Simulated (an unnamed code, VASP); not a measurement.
# Two plane-wave programs on Hf3Ta2F

INCAR

```
PREC     = Accurate       # precision mode
ENCUT    = 600            # plane-wave cutoff, eV
EDIFF    = 1E-6           # SCF threshold, eV
ISMEAR   = 0              # smearing method
SIGMA    = 0.1            # smearing width, eV
LREAL    = False          # projectors in reciprocal space
LASPH    = True           # aspherical terms in the spheres
NELM     = 120            # most SCF steps
ALGO     = Normal         # electronic algorithm
ISIF     = 2              # what is computed and relaxed
LWAVE    = False          # write WAVECAR
LCHARG   = False          # write CHGCAR
GGA      = PE             # functional
NBANDS   = 38             # bands
GGA_COMPAT= False
```

File KPOINTS:

```
Automatic mesh
0
Gamma
  6 6 8
```

File POSCAR:

```
Hf3Ta2F
1.0
    5.9663231567      0.0000000000      0.0000000000
   -2.9831615783      5.1669874209      0.0000000000
    0.0000000000      0.0000000000      4.5712324999
Hf Ta F
3 2 1
Direct
    0.0000000000      0.5000000000      0.5000000000
    0.5000000000      0.0000000000      0.5000000000
    0.5000000000      0.5000000000      0.5000000000
    0.3333333333      0.6666666667      0.0000000000
    0.6666666667      0.3333333333      0.0000000000
    0.0000000000      0.0000000000      0.0000000000
```

Input for the unnamed code:

```yaml
crystal:
  lattice:
    - [5.9663231567, 0.0, 0.0]
    - [-2.9831615783, 5.1669874209, 0.0]
    - [0.0, 0.0, 4.5712324999]
  atoms:
    - { symbol: Hf, position: [0.0, 0.5, 0.5] }
    - { symbol: Hf, position: [0.5, 0.0, 0.5] }
    - { symbol: Hf, position: [0.5, 0.5, 0.5] }
    - { symbol: Ta, position: [0.3333333333, 0.6666666667, 0.0] }
    - { symbol: Ta, position: [0.6666666667, 0.3333333333, 0.0] }
    - { symbol: F, position: [0.0, 0.0, 0.0] }
basis:
  ecutwfc: 420
kpoints:
  mp_grid: { grid: [6, 6, 8] }
  band_path:
    path:
      - [[0.0, 0.0, 0.0], [0.5, 0.0, 0.0], [0.33333333, 0.33333333, 0.0], [0.0, 0.0, 0.0], [0.0, 0.0, 0.5], [0.5, 0.0, 0.5], [0.33333333, 0.33333333, 0.5], [0.0, 0.0, 0.5]]
      - [[0.5, 0.0, 0.5], [0.5, 0.0, 0.0]]
      - [[0.33333333, 0.33333333, 0.5], [0.33333333, 0.33333333, 0.0]]
    npoints: 14
hamiltonian:
  xc: pbe
scf:
  occupations: { method: gaussian, width: 0.1 }
  n_extra_bands: 15
output:
  forces: true
  stress: true
  eigenvalues: true
  populations: true
  dos: { projected: true, de: 0.02, nscf_kmesh: { grid: [8, 8, 10] } }
  bader: true
```

Alike in both runs: task single point; functional PBE; k mesh 6 × 6 × 8; occupations gaussian, width 0.1 eV; no spin polarisation.

|  | VASP | unnamed code |
| --- | --- | --- |
| version | VASP 6.6.1 | unnamed code |
| potentials or method | VASP PAW PBE potentials, release 64 (Hf_pv, Ta_pv, F) | scalar-relativistic, plane waves, PAW |
| plane-wave cutoff (eV) | 600 | 420 |
| valence electrons in the cell | 59 | 111 |

VASP gave:

* gap on the k mesh at the Fermi level (eV): none
* pressure (GPa): -0.3
* traceless stress, the component that is largest in VASP (GPa): -0.11

Q: What did the unnamed code give for the same quantities?

A: gap on the k mesh at the Fermi level (eV): none; pressure (GPa): 0.0; traceless stress, the component that is largest in VASP (GPa): -0.02.

A gap of «none» marks a metal or a gap that the smearing closes. The functional is the same, so the differences come from potentials, cutoffs and numerics. VASP's potentials hold 59 valence electrons a cell and the unnamed code's 111, so a difference there can come from the potentials and not from the codes.

Spin-orbit coupling is off throughout.

Cost of the runs:

- unnamed code: 115 s of wall time on 1 thread of an Arm Neoverse V1, started by `dft run input.yaml --threads 1 --pin off --max-ram 2560MiB --backend cpu --events-out ev --progress --plain --runs-dir out`.

Each run was timed once on a shared host, so it is rough. A run may also have computed things that aren't shown. The unnamed code was a development build. These times show the scale of the cost.
